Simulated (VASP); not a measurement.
Input of a VASP 6.6.1 run:

The input INCAR:

```
PREC = Accurate ; ENCUT = 600
EDIFF = 1E-6 ; ISMEAR = 0
SIGMA = 0.2 ; LREAL = False
LASPH = True ; NELM = 120
ALGO = Normal ; ISIF = 2
LWAVE = False ; LCHARG = True
GGA = PE ; LELF = True
LVHAR = True ; NBANDS = 20
GGA_COMPAT = False
```

KPOINTS

```
Automatic mesh
0
Gamma
  4 4 4
```

The input POSCAR:

```
Be7Te
1.0
    5.3957284915      0.0000000000      0.0000000000
   -2.6978642458      4.6728379456      0.0000000000
    0.0000000000      0.0000000000      3.6257416178
Be Te
7 1
Direct
    0.5210880538      0.0421761076      0.5000000000
    0.9578238924      0.4789119462      0.5000000000
    0.5210880538      0.4789119462      0.5000000000
    0.2068473900      0.7931526100      0.0000000000
    0.5863052199      0.7931526100      0.0000000000
    0.2068473900      0.4136947801      0.0000000000
    0.6666666667      0.3333333333      0.0000000000
    0.0000000000      0.0000000000      0.5000000000
```

Potentials or basis: VASP PAW PBE potentials, release 64 (Be, Te).

Command:

```console
$ cat potpaw_PBE.64/Be/POTCAR potpaw_PBE.64/Te/POTCAR > POTCAR
$ mpirun -np 1 vasp_std > vasp.out
```

Question: What does it give for the pressure?

Answer: 0.1 GPa.

Question: Predict the band gap on the k mesh.

Answer: Zero (bands 10 and 11 overlap by 1.81 eV).

Question: Predict the largest force.

Answer: 0.048 eV/Å.

Stress tensor (GPa, compression positive):
```
0.01 0.00 0.00
0.00 0.01 0.00
0.00 0.00 0.34
```

Caveat: the k points lie up to 0.43 Å⁻¹ apart, too coarse for converged energies and pressures of a metal; spin-orbit coupling is left out, which moves the levels of the heavy elements.

The PBE single point behind this (8 atoms in its input) took 25 s on one MPI rank of Intel Xeon 6975P-C (Granite Rapids). The host was shared with other jobs, which can slow a run.
